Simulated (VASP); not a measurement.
# Ti (Im-3m) in VASP: relaxation of cell and atoms with LDA

Aim: the relaxation of cell and atoms of Ti with LDA.

Everything below comes from runs of VASP 6.6.1. Logs are shortened: lines on timing, memory, paths and dates and some standing lists are left out, and cuts for length are marked.

### Step 1. The cell of the first run

The structure is cubic, space group Im-3m (No. 229). The conventional cell has a = 3.151 Å, b = 3.151 Å, c = 3.151 Å, α = 90.00°, β = 90.00°, γ = 90.00°. Within 3.6 Å of Ti (site symmetry m-3m) lie 14 Ti at 2.73 to 3.15 Å.

This isn't the form of Ti at room conditions, which is hcp.

### Step 2. Relaxation of cell and atoms, LDA, target pressure 2.1 GPa, at which the enthalpy is minimised

INCAR reads:

```
PREC = Accurate
ENCUT = 500
EDIFF = 1E-7
ISMEAR = -1
SIGMA = 0.1
LREAL = F
LASPH = T
NELM = 120
ALGO = Normal
ISIF = 3
LWAVE = F
LCHARG = F
GGA = CA
IBRION = 2
NSW = 32
EDIFFG = -0.005
PSTRESS = 21.0
GGA_COMPAT = F
NELMIN = 4
```

KPOINTS reads:

```
regular mesh
0
Gamma
  17 17 17
```

POSCAR reads:

```
Ti
1.0
   -1.5753451671      1.5753451671      1.5753451671
    1.5753451671     -1.5753451671      1.5753451671
    1.5753451671      1.5753451671     -1.5753451671
Ti
1
Direct
    0.0000000000      0.0000000000      0.0000000000
```

Potentials or basis: VASP PAW LDA potentials, release 64 (Ti_sv).

Run with:

```sh
$ cat potpaw_LDA.64/Ti_sv/POTCAR > POTCAR
$ mpirun -np 1 vasp_std > vasp.out
```

OUTCAR:

```text
PREC = Accurate
   ENCUT = 500
   EDIFF = 1E-7
   ISMEAR = -1
   LREAL = F
   LASPH = T
   NELM = 120
   ISIF = 3
   GGA = CA
   IBRION = 2
   NSW = 32
   EDIFFG = -0.005
   PSTRESS = 21.0
   NELMIN = 4

 ion  position               nearest neighbor table
   1  0.000  0.000  0.000-

  LATTYP: Found a body centered cubic cell.
 ALAT       =     3.1506903342

  Lattice vectors:

 A1 = (  -1.5753451671,   1.5753451671,   1.5753451671)
 A2 = (   1.5753451671,  -1.5753451671,   1.5753451671)
 A3 = (   1.5753451671,   1.5753451671,  -1.5753451671)

Analysis of symmetry for initial positions (statically):
=====================================================================
 Subroutine PRICEL returns:
 Original cell was already a primitive cell.

 Routine SETGRP: Setting up the symmetry group for a
 body centered cubic supercell.

 Subroutine GETGRP returns: Found 48 space group operations
 (whereof 48 operations were pure point group operations)
 out of a pool of 48 trial point group operations.

The static configuration has the point symmetry O_h .

Analysis of symmetry for dynamics (positions and initial velocities):
=====================================================================
 Subroutine PRICEL returns:
 Original cell was already a primitive cell.

 Routine SETGRP: Setting up the symmetry group for a
 body centered cubic supercell.

 Subroutine GETGRP returns: Found 48 space group operations
 (whereof 48 operations were pure point group operations)
 out of a pool of 48 trial point group operations.

The dynamic configuration has the point symmetry O_h .

 Subroutine INISYM returns: Found 48 space group operations
 (whereof 48 operations are pure point group operations),
 and found     1 'primitive' translations

----------------------------------------------------------------------------------------

                                     Primitive cell

  volume of cell :      15.6382

  direct lattice vectors                    reciprocal lattice vectors
    -1.575345167  1.575345167  1.575345167     0.000000000  0.317390760  0.317390760
     1.575345167 -1.575345167  1.575345167     0.317390760  0.000000000  0.317390760
     1.575345167  1.575345167 -1.575345167     0.317390760  0.317390760  0.000000000

  length of vectors
     2.728577869  2.728577869  2.728577869     0.448858318  0.448858318  0.448858318

  position of ions in fractional coordinates (direct lattice)
     0.000000000  0.000000000  0.000000000

  ion indices of the primitive-cell ions
   primitive index   ion index
                 1           1

----------------------------------------------------------------------------------------

 KPOINTS: regular mesh

Automatic generation of k-mesh.
 Grid dimensions read from file:
 generate k-points for:   17   17   17

 Generating k-lattice:

  Cartesian coordinates                     Fractional coordinates (reciprocal lattice)
     0.000000000  0.018670045  0.018670045     0.058823529  0.000000000  0.000000000
     0.018670045  0.000000000  0.018670045     0.000000000  0.058823529  0.000000000
     0.018670045  0.018670045  0.000000000     0.000000000  0.000000000  0.058823529

  Length of vectors
     0.026403430  0.026403430  0.026403430

  Shift w.r.t. Gamma in fractional coordinates (k-lattice)
     0.000000000  0.000000000  0.000000000

 Subroutine IBZKPT returns following result:
 ===========================================

 Found    165 irreducible k-points:

 Following reciprocal coordinates:
            Coordinates               Weight
  0.000000  0.000000  0.000000      1.000000
  0.058824  0.000000  0.000000     12.000000
  0.117647  0.000000  0.000000     12.000000
  0.176471  0.000000  0.000000     12.000000
  0.235294  0.000000  0.000000     12.000000
  0.294118  0.000000  0.000000     12.000000
[... 16 lines left out ...]
  0.411765  0.117647  0.000000     48.000000
  0.176471  0.176471  0.000000     24.000000
 [... further k-points ...]
   k-points           NKPTS =    165   k-points in BZ     NKDIM =    165   number of bands    NBANDS=     10
   number of dos      NEDOS =    301   number of ions     NIONS =      1
   total plane-waves  NPLWV =   8000
   dimension x,y,z NGX =    20 NGY =   20 NGZ =   20
   dimension x,y,z NGXF=    40 NGYF=   40 NGZF=   40
   ions per type =               1
   NGX,Y,Z   is equivalent  to a cutoff of  12.19, 12.19, 12.19 a.u.
   NGXF,Y,Z  is equivalent  to a cutoff of  24.37, 24.37, 24.37 a.u.
 SYSTEM =  unknown system
   PREC   = accura    normal or accurate (medium, high low for compatibility)
   ISTART =      0    job   : 0-new  1-cont  2-samecut
   ICHARG =      2    charge: 1-file 2-atom 10-const
   ISPIN  =      1    spin polarized calculation?
   LNONCOLLINEAR =      F non collinear calculations
   LSORBIT =      F    spin-orbit coupling
   LASPH  =      T    aspherical Exc in radial PAW
   ENCUT  =  500.0 eV  36.75 Ry    6.06 a.u.   4.97  4.97  4.97*2*pi/ulx,y,z
   NELM   =    120;   NELMIN=  4; NELMDL= -5     # of ELM steps
   EDIFF  = 0.1E-06   stopping-criterion for ELM
   LREAL  =      F    real-space projection
   EDIFFG = -.5E-02   stopping-criterion for IOM
   NSW    =     32    number of steps for IOM
   IBRION =      2    ionic relax: 0-MD 1-quasi-New 2-CG
   NFREE  =      1    steps in history (QN), initial steepest desc. (CG)
   ISIF   =      3    stress and relaxation
   ISYM   =      2    0-nonsym 1-usesym 2-fastsym
   POTIM  = 0.5000    time-step for ionic-motion
   TEBEG  =    0.0;   TEEND  =   0.0 temperature during run
   PSTRESS=   21.0 pullay stress
   NELECT =      12.0000    total number of electrons
   NUPDOWN=      -1.0000    fix difference up-down
   EMIN   =  10.00;   EMAX   =-10.00  energy-range for DOS
   EFERMI =   0.00;   METHOD = LEGACY
   ISMEAR =    -1;   SIGMA  =   0.10  broadening in eV -4-tet -1-fermi 0-gaus
   EFERMI_NEDOS =   21; number of points for ismear=-14 and -15
   IALGO  =     38    algorithm
   IMIX   =      4    mixing-type and parameters
     AMIX     =   0.40;   BMIX     =  1.00
     AMIX_MAG =   1.60;   BMIX_MAG =  1.00
  volume/ion in A,a.u.               =      15.64       105.53
  Fermi-wavevector in a.u.,A,eV,Ry     =   1.498786  2.832294 30.563562  2.246358
  Thomas-Fermi vector in A             =   2.610500
   LORBIT       =      0    0 simple, 1 ext, 2 COOP (PROOUT), +10 PAW based schemes
   GGA     = CA    functional components
   LHFCALC =     F    Hartree Fock is set to
   AEXX    =    0.0000 exact exchange contribution
   IVDW    =     0    specifies the selected vdW correction
   LEPSILON=     F    determine dielectric tensor
   LRPA    =     F    only Hartree local field effects (RPA)
 conjugate gradient relaxation of ions
 non-spin polarized calculation
  energy-cutoff  :      500.00
  volume of cell :       15.64
 maximum number of plane-waves:       410
   NGX =  9   NGY =  9   NGZ =  9

--------------------------------------- Ionic step        1  -------------------------------------------

 number of electron      11.9999995 magnetization

 Free energy of the ion-electron system (eV)
  ---------------------------------------------------
  ext. energy  EPLUGINS =         0.00000000
  ---------------------------------------------------
  free energy    TOTEN  =        -8.49316265 eV

  energy without entropy =       -8.42699995  energy(sigma->0) =       -8.46008130

------------------------ aborting loop because EDIFF is reached ----------------------------------------

  FORCE on cell =-STRESS in cart. coord.  units (eV):
  Direction    XX          YY          ZZ          XY          YZ          ZX
  --------------------------------------------------------------------------------------
  -------------------------------------------------------------------------------------
  Total        0.1850203      0.1850203      0.1850203     -0.0000000     -0.0000000      0.0000000
  in kB       18.9558252     18.9558252     18.9558252     -0.0000000     -0.0000000      0.0000000
  external PRESSURE =      -2.0441748 kB  Pullay stress =      21.0000000 kB

 VOLUME and BASIS-vectors are now :
 -----------------------------------------------------------------------------
  energy-cutoff  :      500.00
  volume of cell :       15.64
      direct lattice vectors                 reciprocal lattice vectors
    -1.575345167  1.575345167  1.575345167     0.000000000  0.317390760  0.317390760
     1.575345167 -1.575345167  1.575345167     0.317390760  0.000000000  0.317390760
     1.575345167  1.575345167 -1.575345167     0.317390760  0.317390760  0.000000000
[... 44 lines left out ...]
  FREE ENERGIE OF THE ION-ELECTRON SYSTEM (eV)
  ---------------------------------------------------
  free  energy   TOTEN  =        -8.4925845464 eV

  energy  without entropy=       -8.4267083429  energy(sigma->0) =       -8.45964644

  enthalpy is  TOTEN    =        -8.2882032371 eV   P V=        0.2043813092

--------------------------------------- Ionic step        3  -------------------------------------------

 number of electron      11.9999995 magnetization

 Free energy of the ion-electron system (eV)
  ---------------------------------------------------
  ext. energy  EPLUGINS =         0.00000000
  ---------------------------------------------------
  free energy    TOTEN  =        -8.49279764 eV

  energy without entropy =       -8.42682141  energy(sigma->0) =       -8.45980952

 E-fermi :   8.9992     XC(G=0): -12.2995

 val. band max:        8.9845054477   @ k =  -0.2941   0.3529   0.0588
 cond. band min:       8.9993981211   @ k =   0.2353   0.2353   0.0000
 fundamental gap:      0.0148926733
 Fermi energy:         8.9991997287

 k-point     1 :       0.0000    0.0000    0.0000
  band No.  band energies     occupation
      1     -46.6406      2.00000
      2     -22.7111      2.00000
      3     -22.7111      2.00000
      4     -22.7111      2.00000
      5       2.9274      2.00000
      6      10.0399      0.00006
      7      10.0399      0.00006
      8      10.0399      0.00006
      9      12.0629      0.00000
     10      12.0629      0.00000

 k-point     2 :       0.0588    0.0000    0.0000
  band No.  band energies     occupation
      1     -46.6336      2.00000
      2     -22.7459      2.00000
      3     -22.7215      2.00000
      4     -22.7114      2.00000
      5       3.0593      2.00000
      6       9.9765      0.00011
      7      10.0235      0.00007
      8      10.1401      0.00002
      9      11.9861      0.00000
     10      12.0664      0.00000
[... 274 lines left out ...]
 k-point    24 :       0.1765    0.1765    0.0000
  band No.  band energies     occupation
      1     -46.4974      2.00000
      2     -23.3331      2.00000
      3     -22.9122      2.00000
      4     -22.7746      2.00000
      5       5.7888      2.00000
      6       8.8989      1.46312
      7       9.1189      0.46388
      8      11.5414      0.00000
      9      12.4041      0.00000
     10      12.6449      0.00000

 [... further k-points ...]

------------------------ aborting loop because EDIFF is reached ----------------------------------------

  FORCE on cell =-STRESS in cart. coord.  units (eV):
  Direction    XX          YY          ZZ          XY          YZ          ZX
  --------------------------------------------------------------------------------------
  -------------------------------------------------------------------------------------
  Total        0.2067561      0.2067561      0.2067561      0.0000000     -0.0000000      0.0000000
  in kB       21.2226136     21.2226136     21.2226136      0.0000000     -0.0000000      0.0000000
  external PRESSURE =       0.2226136 kB  Pullay stress =      21.0000000 kB

 VOLUME and BASIS-vectors are now :
 -----------------------------------------------------------------------------
  energy-cutoff  :      500.00
  volume of cell :       15.61
      direct lattice vectors                 reciprocal lattice vectors
    -1.574357578  1.574357578  1.574357578     0.000000000  0.317589858  0.317589858
     1.574357578 -1.574357578  1.574357578     0.317589858  0.000000000  0.317589858
     1.574357578  1.574357578 -1.574357578     0.317589858  0.317589858  0.000000000

 POSITION                                       TOTAL-FORCE (eV/Angst)
 -----------------------------------------------------------------------------------
      0.00000      0.00000     -0.00000         0.000000      0.000000     -0.000000
 -----------------------------------------------------------------------------------
    total drift:                                0.000000     -0.000000      0.000000

  FREE ENERGIE OF THE ION-ELECTRON SYSTEM (eV)
  ---------------------------------------------------
  free  energy   TOTEN  =        -8.4927976381 eV

  energy  without entropy=       -8.4268214114  energy(sigma->0) =       -8.45980952

  enthalpy is  TOTEN    =        -8.2882102581 eV   P V=        0.2045873799

 reached required accuracy - stopping structural energy minimisation
```

Run time: 41 s. Hardware: 1 thread of Intel Xeon 8481C, shared host; peak memory 0.14 GiB.

Results:

- Free energy: -8.4928 eV
- Relaxed volume: 15.61 Å³/atom
- Relaxed cell: a = 2.727 Å, b = 2.727 Å, c = 2.727 Å, α = 109.47°, β = 109.47°, γ = 109.47°
- Space group after relaxing (to 0.1 Å): Im-3m (No. 229)
- Energy change on relaxing (the run minimises the enthalpy): +0.4 meV/atom
- Ionic steps: 3
- Pressure after relaxing: 2.1 GPa
- Band gap on the k mesh: zero (bands 6 and 7 overlap by 1.73 eV)

The path:
```csv
step,energy change (eV),largest force (eV/Å),pressure (GPa),volume (Å³)
1,0.0000,0.0000,1.90,15.64
2,0.0006,0.0000,2.24,15.59
3,0.0004,0.0000,2.12,15.61
```

Final structure:
```cif
data_structure
_symmetry_space_group_name_H-M 'P 1'
_symmetry_Int_Tables_number 1
_cell_length_a 2.7269
_cell_length_b 2.7269
_cell_length_c 2.7269
_cell_angle_alpha 109.471
_cell_angle_beta 109.471
_cell_angle_gamma 109.471
_cell_volume 15.61
loop_
_atom_site_label
_atom_site_type_symbol
_atom_site_fract_x
_atom_site_fract_y
_atom_site_fract_z
_atom_site_occupancy
Ti1 Ti 0.00000 0.00000 0.00000 1
```

Caveat: the cell is relaxed towards a set pressure, so the run minimises the enthalpy, not the energy.
